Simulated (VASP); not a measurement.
Crystal: SiB.

```
CELL_PARAMETERS angstrom
2.79268 0.00000 0.00000
0.00000 2.79268 0.00000
0.00000 0.00000 3.14712
ATOMIC_POSITIONS crystal
Si 0.50000 0.50000 0.00000
B 0.50000 0.50000 0.50000
```

The cell was generated, and may not be a known phase.

| Item | Value |
| --- | --- |
| Program | VASP 6.6.1 |
| Task | relaxation of cell and atoms |
| Functional | PBE |
| Potentials or basis | VASP PAW PBE potentials, release 64 (Si, B) |
| Cutoff | 500 eV |
| k mesh | 7 × 7 × 6 |
| Occupations | gaussian, width 0.2 eV |
| Spin | no spin polarisation |

At the start: pressure 80.3 GPa; volume 12.27 Å³/atom.

Question: Where does the relaxation end?

Answer: Over 19 steps the energy falls by 1698.9 meV/atom and the volume is 12.04 Å³/atom (-1.9 %); space group P4/mmm (No. 123, to 0.1 Å) before and after.

The path:
| step | energy change (eV) | largest force (eV/Å) | pressure (GPa) | volume (Å³) |
| --- | --- | --- | --- | --- |
| 1 | 0.0000 | 0.0000 | 80.30 | 24.54 |
| 2 | -0.4438 | 0.0000 | -17.55 | 46.47 |
| 3 | -0.8572 | 0.0000 | -19.20 | 43.49 |
| 4 | -1.3535 | 0.0000 | -20.72 | 40.55 |
| 5 | -2.8220 | 0.0000 | -15.45 | 32.54 |
| 6 | -2.8297 | 0.0000 | 6.70 | 28.54 |
| 7 | -2.9610 | 0.0000 | -10.61 | 30.97 |
| 8 | -2.9892 | 0.0000 | -4.61 | 29.89 |
| 9 | -2.9911 | 0.0000 | -6.88 | 30.22 |
| 10 | -2.9918 | 0.0000 | -6.14 | 30.10 |
| 11 | -3.1003 | 0.0000 | -3.23 | 28.11 |
| 12 | -3.3072 | 0.0000 | 13.15 | 22.49 |
| 13 | -3.2911 | 0.0000 | 6.58 | 23.94 |
| 14 | -3.3125 | 0.0000 | 10.57 | 23.00 |
| 15 | -3.3418 | 0.0000 | 10.58 | 22.68 |
| 16 | -3.3460 | 0.0000 | 10.81 | 22.46 |
| 17 | -3.3649 | 0.0000 | 8.43 | 22.77 |
| 18 | -3.3956 | 0.0000 | 2.06 | 23.74 |
| 19 | -3.3978 | 0.0000 | 0.14 | 24.08 |

Final structure:
```
Si B
1.0
     2.43236    0.00000    0.00000
     0.00000    2.43236    0.00000
     0.00000    0.00000    4.06979
Si B
1 1
Direct
  0.50000 0.50000 0.00000
  0.50000 0.50000 0.50000
```

Caveat: a cell axis changed by over 15 % at a fixed basis, so the end point is rough; an odd number of electrons without spin polarisation forces a metal; a magnetic or distorted state may lie lower.

The PBE cell relaxation behind this (2 atoms in its input) needed 59 s of wall time on one MPI rank of Intel Xeon 8481C. Launch command: `mpirun -np 1 vasp_std > vasp.out`. The host was shared with other jobs, which can slow a run.
